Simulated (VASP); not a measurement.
**AlGa2: single point with PBE**

Crystal: AlGa2.

```
CELL_PARAMETERS angstrom
4.40073 0.00000 0.00000
-2.20037 3.81115 0.00000
0.00000 0.00000 3.07781
ATOMIC_POSITIONS crystal
Al 0.00000 0.00000 0.00000
Ga 0.33333 0.66667 0.42000
Ga 0.66667 0.33333 0.58000
```

The cell was generated, and may not be a known phase.

```
Program                : VASP 6.6.1
Task                   : single point
Functional             : PBE
Potentials or basis    : VASP PAW PBE potentials, release 64 (Al, Ga_d)
Cutoff                 : 520 eV
k mesh                 : 6 × 6 × 6
Occupations            : gaussian, width 0.1 eV
Spin                   : no spin polarisation
Dipole correction      : no
Further INCAR settings : ALGO = Normal; EDIFF = 1e-07; NBANDS = 22
```

```json
{
 "Pressure": "4.9 GPa",
 "Largest force": "0.172 eV/Å",
 "Band gap on the k mesh": "zero (an odd number of electrons rules out a gap without spin polarisation)"
}
```

Forces in eV/Å, atoms in the order of the input:
```
Al   0.000  0.000  0.000
Ga   0.000  0.000 -0.172
Ga   0.000  0.000  0.172
```

Stress tensor (GPa, compression positive):
```
 8.03  0.00  0.00
 0.00  8.03  0.00
 0.00  0.00 -1.20
```

Levels at points of the mesh, in eV from the Fermi level:
| k point | band 11 | band 12 | band 13 | band 14 | band 15 | band 16 | band 17 | band 18 |
| --- | --- | --- | --- | --- | --- | --- | --- | --- |
| (0.00, 0.00, 0.00) | -11.52 | -1.32 | -1.32 | -1.27 | -0.70 | -0.70 | -0.49 | 3.78 |
| (0.50, 0.00, 0.00) | -9.11 | -8.64 | -3.79 | -3.26 | 5.60 | 5.92 | 6.22 | 6.36 |
| (0.00, 0.00, 0.50) | -8.16 | -6.61 | 1.22 | 1.22 | 2.37 | 2.51 | 2.78 | 2.91 |
| (0.50, 0.00, 0.50) | -5.96 | -5.34 | -4.04 | -3.72 | -0.76 | 0.18 | 0.93 | 1.48 |

Run time: 71 s on 1 thread of AMD EPYC 9755 128-Core Processor, with other jobs on the host, peak memory 0.15 GiB.

Caveat: the stress differs along the axes, from -1 to 8 GPa.
